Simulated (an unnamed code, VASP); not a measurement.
# Two plane-wave programs on Cs2LiScF6

```
Cs Li Sc F
1.0
     0.00000    4.29640    4.29640
     4.29640    0.00000    4.29640
     4.29640    4.29640    0.00000
Cs Li Sc F
2 1 1 6
Direct
  0.75001 0.74999 0.75001
  0.25001 0.24999 0.25001
  0.50161 0.49839 0.50161
  0.00158 0.99842 0.00158
  0.76143 0.23857 0.23507
  0.23507 0.23857 0.76143
  0.23507 0.76493 0.76143
  0.23806 0.76194 0.23806
  0.76442 0.23558 0.76442
  0.76143 0.76493 0.23507
```

Change from the starting cell: mode 22 (244.7 1/cm) frozen in, largest displacement +0.015 Å.

Alike in both runs: task single point; functional PBEsol; k mesh 6 × 6 × 6; occupations gaussian, width 0.05 eV; no spin polarisation.

```csv
,VASP,unnamed code
version,VASP 6.6.1,unnamed code
potentials or method,"VASP PAW PBE potentials, release 64 (Cs_sv, Li_sv, Sc_sv, F)","scalar-relativistic, plane waves, PAW"
plane-wave cutoff (eV),520,420
valence electrons in the cell,74,74
```

|  | VASP | unnamed code | unnamed code less VASP |
| --- | --- | --- | --- |
| gap on the k mesh at the Fermi level (eV) | 6.76 | 6.79 | +0.030 |
| least direct gap on the mesh (eV) | 6.77 | 6.80 | +0.030 |
| rms of the force components (eV/Å) | 0.050 | 0.036 | -0.0143 |

VASP's potentials were made for PBE, not for PBEsol. Atom by atom the forces differ by 0.036 eV/Å (rms over components).

Spin-orbit coupling is off throughout. Noted on VASP's run: the cutoff is under 1.25 times that of the potentials, so the pressure is a little rough.

Time and hardware:

- unnamed code: 12 s of wall time on 2 threads of an Arm Neoverse V1, started by `dft run input.yaml --threads 2 --pin off --max-ram 5120MiB --backend cpu --events-out ev --progress --plain --runs-dir out`.

Each time is that of a single run on a shared host, so it is rough. A run may also have computed things that aren't shown. The unnamed code was a development build.
